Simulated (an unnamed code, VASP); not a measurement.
## HfBe2Si2 in VASP and in the unnamed code

The input INCAR:

```
PREC = Accurate
ENCUT = 600
EDIFF = 1E-6
ISMEAR = 0
SIGMA = 0.1
LREAL = F
LASPH = T
NELM = 60
ALGO = Normal
ISIF = 3
LWAVE = F
LCHARG = F
GGA = PE
IBRION = 2
NSW = 90
EDIFFG = -0.04
```

Contents of KPOINTS:

```
Automatic mesh
0
Gamma
  6 6 4
```

The input POSCAR:

```
HfBe2Si2
1.0
    3.4410623200      0.0000000000      0.0000000000
   -1.7205311600      2.9800473800      0.0000000000
    0.0000000000      0.0000000000      5.6969666000
Hf Be Si
1 2 2
Direct
    0.0000000000      0.0000000000      0.0000000000
    0.3333333300      0.6666666700      0.3764900000
    0.6666666700      0.3333333300      0.6235100000
    0.3333333300      0.6666666700      0.7462999800
    0.6666666700      0.3333333300      0.2537000200
```

Input for the unnamed code:

```yaml
crystal:
  lattice:
    - [3.44106232, 0.0, 0.0]
    - [-1.72053116, 2.98004738, 0.0]
    - [0.0, 0.0, 5.6969666]
  atoms:
    - { symbol: Hf, position: [0.0, 0.0, 0.0] }
    - { symbol: Be, position: [0.33333333, 0.66666667, 0.37649] }
    - { symbol: Be, position: [0.66666667, 0.33333333, 0.62351] }
    - { symbol: Si, position: [0.33333333, 0.66666667, 0.74629998] }
    - { symbol: Si, position: [0.66666667, 0.33333333, 0.25370002] }
basis:
  ecutwfc: 420
kpoints:
  mp_grid: { grid: [6, 6, 4] }
hamiltonian:
  xc: pbe
scf:
  occupations: { method: gaussian, width: 0.1 }
  lower_state_search: "off"
output:
  forces: true
  stress: true
  eigenvalues: true
relax:
  adjacent_minimum: "off"
  f_tol: 0.04
  max_steps: 70
  cell: { stress_tol: 0.4 }
```

Change from the starting cell: species swapped into the CaCu2S2 type (P-3m1, No. 164).

Alike in both runs: task relaxation of cell and atoms; functional PBE; k mesh 6 × 6 × 4; occupations gaussian, width 0.1 eV; no spin polarisation.

|  | VASP | unnamed code |
| --- | --- | --- |
| version | VASP 6.6.1 | unnamed code |
| potentials or method | VASP PAW PBE potentials, release 64 (Hf_pv, Be, Si), cutoff 600 eV | scalar-relativistic, plane waves, PAW |
| valence electrons in the cell | 22 | 38 |

|  | VASP | unnamed code | unnamed code less VASP |
| --- | --- | --- | --- |
| gap on the k mesh at the Fermi level, each at its own relaxed structure (eV) | none | none | - |
| relaxed volume (Å³/atom) | 14.58 | 14.57 | -0.014 |
| relaxed length of the cell vector where the two differ most in proportion (Å) | 5.873 | 5.859 | -0.0147 |

A gap of «none» marks a metal or a gap that the smearing closes. VASP's potentials hold 22 valence electrons a cell and the unnamed code's 38, so a difference there can come from the potentials and not from the codes.

Neither program's run includes spin-orbit coupling. Noted on VASP's run: the volume moved by over 15 %.

How long it took:

- unnamed code: 21 s of wall time on 1 thread of an Arm Neoverse V1, started by `dft run input.yaml --threads 1 --pin off --max-ram 2560MiB --backend cpu --events-out ev --progress --plain --runs-dir out`.

Each time is that of a single run on a shared host, so it is rough. The unnamed code's time covers its whole relaxation, of 8 steps. The unnamed code was a development build.
